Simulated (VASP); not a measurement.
A run of VASP 6.6.1:

File INCAR:

```
ALGO = Normal
EDIFF = 1E-6
ENCUT = 500
GGA = PE
GGA_COMPAT = False
ISIF = 2
ISMEAR = 0
LASPH = True
LCHARG = False
LREAL = False
LWAVE = False
NBANDS = 11
NELM = 120
PREC = Accurate
SIGMA = 0.1
```

File KPOINTS:

```
k-points
0
Gamma
  18 18 18
```

POSCAR

```
Pt
1.0
    0.0000000000      1.9849662368      1.9849662368
    1.9849662368      0.0000000000      1.9849662368
    1.9849662368      1.9849662368      0.0000000000
Pt
1
Direct
    0.0000000000      0.0000000000      0.0000000000
```

Potentials or basis: VASP PAW PBE potentials, release 64 (Pt).

Launch:

```bash
$ cat potpaw_PBE.64/Pt/POTCAR > POTCAR
$ mpirun -np 1 vasp_std > vasp.out
```

Hardware: 1 thread of Intel Xeon 8481C (shared host).

Question: Estimate the wall time of this run.

Answer: Run time: 19 s on 1 thread of Intel Xeon 8481C, on a shared host, peak memory 0.15 GiB. Counts: scf iterations 11, k points 195.
